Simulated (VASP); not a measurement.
## GaF: single point with PBEsol-based screened hybrid with 25 % exact exchange

Crystal: GaF.

```
Ga F
1.0
     3.16592    0.00000    0.00000
     0.00000    3.16592    0.00000
     0.00000    0.00000    3.16592
Ga F
1 1
Direct
  0.00000 0.00000 0.00000
  0.50000 0.50000 0.50000
```

```yaml
Program: VASP 6.6.1
Task: single point
Functional: PBEsol-based screened hybrid with 25 % exact exchange
Potentials_or_basis: VASP PAW PBE potentials, release 64 (Ga_d, F)
Cutoff: 520 eV
k_mesh: 4 × 4 × 4
Occupations: fermi-dirac, width 0.05 eV
Spin: no spin polarisation
Dipole_correction: no
Grid_for_exact_exchange_PRECFOCK: Normal
Share_of_exact_exchange: 0.25
Further_INCAR_settings: ALGO = Normal; EDIFF = 1e-06; NBANDS = 17
Screening_parameter: 0.207 1/Å
```

| Item | Value |
| --- | --- |
| Pressure | -2.5 GPa |
| Band gap on the k mesh | 0.69 eV (least direct gap 2.02 eV) |

Levels at points of the mesh, in eV from the valence-band top:
| k point | band 7 | band 8 | band 9 | band 10 | band 11 | band 12 | band 13 | band 14 |
| --- | --- | --- | --- | --- | --- | --- | --- | --- |
| (0.00, 0.00, 0.00) | -6.85 | -4.70 | -4.70 | -4.70 | 9.31 | 9.31 | 9.31 | 10.39 |
| (0.50, 0.00, 0.00) | -8.05 | -4.41 | -4.41 | -1.33 | 0.69 | 9.40 | 9.40 | 13.30 |
| (0.50, 0.50, 0.00) | -6.14 | -6.14 | -4.30 | -2.99 | 3.99 | 3.99 | 9.79 | 11.48 |
| (0.50, 0.50, 0.50) | -5.32 | -5.32 | -5.32 | 0.00 | 2.83 | 2.83 | 2.83 | 12.83 |

Run time: 3.6 min on 1 thread of Intel(R) Xeon(R) Platinum 8488C (Sapphire Rapids), on a shared host, peak memory 0.25 GiB.

Caveat: the k points lie up to 0.50 Å⁻¹ apart; the PAW data sets were made with another functional, which shifts forces and pressure a little. A k mesh can miss the band edges.
